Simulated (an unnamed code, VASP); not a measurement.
## Two plane-wave programs on Al6H

File INCAR:

```
  PREC = Accurate
  ENCUT = 520
  EDIFF = 1E-6
  ISMEAR = 0
  SIGMA = 0.1
  LREAL = F
  LASPH = T
  NELM = 100
  ALGO = Normal
  ISIF = 2
  LWAVE = F
  LCHARG = F
  LDIPOL = T
  IDIPOL = 3
  DIPOL = 0.5 0.5 0.297
  GGA = PE
  NBANDS = 32
```

KPOINTS

```
Automatic mesh
0
Gamma
  5 5 1
```

The input POSCAR:

```
Al6H
1.0
    5.7135165837      0.0000000000      0.0000000000
    0.0000000000      5.7135165837      0.0000000000
    0.0000000000      0.0000000000     22.1746954375
Al H
12 2
Direct
    0.2500000000      0.2500000000      0.1803857921
    0.2500000000      0.7500000000      0.1803857921
    0.7500000000      0.2500000000      0.1803857921
    0.7500000000      0.7500000000      0.1803857921
    0.0000000000      0.0000000000      0.2744050924
    0.0000000000      0.5000000000      0.2744050924
    0.5000000000      0.0000000000      0.2744050924
    0.5000000000      0.5000000000      0.2744050924
    0.2500000000      0.2500000000      0.3686497278
    0.2500000000      0.7500000000      0.3686497278
    0.7500000000      0.2500000000      0.3686497278
    0.7500000000      0.7500000000      0.3686497278
    0.0000000000     -0.2319062141      0.4322357195
    0.0000000000      0.2319062141      0.4322357195
```

Input for the unnamed code:

```yaml
crystal:
  lattice:
    - [5.7135165837, 0.0, 0.0]
    - [0.0, 5.7135165837, 0.0]
    - [0.0, 0.0, 22.1746954375]
  atoms:
    - { symbol: Al, position: [0.25, 0.25, 0.1803857921] }
    - { symbol: Al, position: [0.25, 0.75, 0.1803857921] }
    - { symbol: Al, position: [0.75, 0.25, 0.1803857921] }
    - { symbol: Al, position: [0.75, 0.75, 0.1803857921] }
    - { symbol: Al, position: [0.0, 0.0, 0.2744050924] }
    - { symbol: Al, position: [0.0, 0.5, 0.2744050924] }
    - { symbol: Al, position: [0.5, 0.0, 0.2744050924] }
    - { symbol: Al, position: [0.5, 0.5, 0.2744050924] }
    - { symbol: Al, position: [0.25, 0.25, 0.3686497278] }
    - { symbol: Al, position: [0.25, 0.75, 0.3686497278] }
    - { symbol: Al, position: [0.75, 0.25, 0.3686497278] }
    - { symbol: Al, position: [0.75, 0.75, 0.3686497278] }
    - { symbol: H, position: [0.0, -0.2319062141, 0.4322357195] }
    - { symbol: H, position: [0.0, 0.2319062141, 0.4322357195] }
basis:
  ecutwfc: 420
kpoints:
  mp_grid: { grid: [5, 5, 1] }
hamiltonian:
  xc: pbe
  pseudopotentials: { kind: paw, paw: { folder: soft_1 } }
scf:
  occupations: { method: gaussian, width: 0.1 }
output:
  forces: true
  eigenvalues: true
  write_density: true
  write_potential: true
  elf: true
  volumetric_format: npy
efield:
  axis: 3
  dipole_correction: true
  ramp_width: 0.04
```

Alike in both runs: task single point; functional PBE; k mesh 5 × 5 × 1; occupations gaussian, width 0.1 eV; no spin polarisation.

```csv
,VASP,unnamed code
version,VASP 6.6.1,unnamed code
potentials or method,"VASP PAW PBE potentials, release 64 (Al, H)","scalar-relativistic, plane waves, PAW"
plane-wave cutoff (eV),520,420
valence electrons in the cell,38,38
```

|  | VASP | unnamed code | unnamed code less VASP |
| --- | --- | --- | --- |
| gap on the k mesh at the Fermi level (eV) | none | none | - |
| rms of the force components (eV/Å) | 0.305 | 0.305 | 0.0000 |

Atom by atom the forces differ by 0.001 eV/Å (rms over components). A gap of «none» marks a metal or a gap that the smearing closes. With one functional, cell and mesh, what is left measures potentials, basis and numerics. The unnamed code's warnings: xc potential rough in thin density.

Run times:

- unnamed code: 29 s of wall time on 1 thread of an Arm Neoverse V2, started by `dft run input.yaml --threads 1 --pin off --max-ram 3072MiB --backend cpu --events-out ev --progress --plain --runs-dir out`.

Each run was timed once on a shared host, so it is rough. A time includes anything else that the run computed. The unnamed code was a development build.
